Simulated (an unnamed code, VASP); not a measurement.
Cu3Au4 in VASP and in the unnamed code

```
Cu Au
1.0
     4.58260    0.00000    0.00000
     0.00000    4.58260    0.00000
     0.00000    0.00000    4.58260
Cu Au
3 4
Direct
  0.50000 0.50000 0.00000
  0.00000 0.50000 0.50000
  0.50000 0.00000 0.50000
  0.50000 0.50000 0.50000
  0.50000 0.00000 0.00000
  0.00000 0.50000 0.00000
  0.00000 0.00000 0.50000
```

Change from the starting cell: species swapped into the W3N4 type (Pm-3m, No. 221).

Alike in both runs: task relaxation of cell and atoms; functional PBE; k mesh 4 × 4 × 4; occupations gaussian, width 0.1 eV; no spin polarisation.

|  | VASP | unnamed code |
| --- | --- | --- |
| version | VASP 6.6.1 | unnamed code |
| potentials or method | VASP PAW PBE potentials, release 64 (Cu, Au), cutoff 600 eV | scalar-relativistic, plane waves, PAW |
| valence electrons in the cell | 77 | 133 |

The unnamed code gave:

```
gap on the k mesh at the Fermi level, each at its own relaxed structure (eV) : none
relaxed volume (Å³/atom)                                                     : 18.78
relaxed cell length with the largest relative difference (Å)                 : 5.084
```

Q: Which values does VASP return?

A: gap on the k mesh at the Fermi level, each at its own relaxed structure (eV): none; relaxed volume (Å³/atom): 18.84; relaxed cell length with the largest relative difference (Å): 5.090.

A gap of «none» marks a metal or a gap that the smearing closes. VASP's potentials hold 77 valence electrons a cell and the unnamed code's 133, so a difference there can come from the potentials and not from the codes.

Spin-orbit coupling is off throughout. Noted on VASP's run: the volume moved by over 15 %.

Time and hardware:

|  | VASP | unnamed code |
| --- | --- | --- |
| wall time | not given | 51 s |
| run on | 1 core | 1 thread |
| processor | Intel Xeon Platinum 8559C (Emerald Rapids) | Intel Xeon Platinum 8259CL (Skylake/Cascade Lake) |
| launch command | `mpirun -np 1 vasp_std > vasp.out` | `dft run input.yaml --threads 1 --pin off --max-ram 2048MiB --backend cpu --events-out ev --progress --plain --runs-dir out` |

Each time is that of a single run on a host shared with other jobs, which can slow it. The unnamed code's time covers its whole relaxation, of 8 steps. The unnamed code was a development build. These times show the scale of the cost.
